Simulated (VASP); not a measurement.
Input of a VASP 6.6.1 run:

Contents of POSCAR:

```
Cr
1.0
   -1.4149597590      1.4149597590      1.4149597590
    1.4149597590     -1.4149597590      1.4149597590
    1.4149597590      1.4149597590     -1.4149597590
Cr
1
Direct
    0.0000000000      0.0000000000      0.0000000000
```

File INCAR.step1:

```
SYSTEM = Cr
  PREC = Accurate
  ENCUT = 550
  ISMEAR = 1
  SIGMA = 0.2
  LREAL = .FALSE.
  LASPH = .TRUE.
  NELM = 120
  NBANDS = 12
  GGA = PE
  ALGO = Normal
  EDIFF = 1E-5
  LWAVE = .TRUE.
  LCHARG = .FALSE.
  GGA_COMPAT = .FALSE.
```

File INCAR.step2:

```
SYSTEM = Cr
  PREC = Accurate
  ENCUT = 550
  EDIFF = 1E-6
  ISMEAR = 1
  SIGMA = 0.2
  LREAL = .FALSE.
  LASPH = .TRUE.
  NELM = 120
  ALGO = Normal
  ISIF = 2
  LWAVE = .FALSE.
  LCHARG = .FALSE.
  METAGGA = R2SCAN
  LMIXTAU = .TRUE.
  NBANDS = 12
  ISTART = 1
  GGA_COMPAT = .FALSE.
```

Contents of KPOINTS:

```
Automatic mesh
0
G
  15 15 15
  0 0 0
```

Potentials or basis: VASP PAW PBE potentials, release 64 (Cr_pv).

Run with:

```sh
$ cat potpaw_PBE.64/Cr_pv/POTCAR > POTCAR
$ cp INCAR.step1 INCAR
$ mpirun -np 1 vasp_std > vasp.out
$ cp INCAR.step2 INCAR
$ mpirun -np 1 vasp_std > vasp.out
```

Task: What does it give for the pressure?

Result: 0.6 GPa.

Task: Predict the band gap on the k mesh.

Result: Zero (band 6 reaches 13.62 eV, above the bottom of band 7 at 10.20 eV).

Caveat: the PAW data sets were made with another functional, which shifts forces and pressure a little; the run has no spin polarisation. Spin polarisation is off, so any magnetic state and its effect on volume and gap are missing.

Cost: the r2SCAN single point behind this took 29 s of wall time on one MPI rank of Intel Xeon 6975P-C (Granite Rapids). The host was shared with other jobs, which can slow a run.
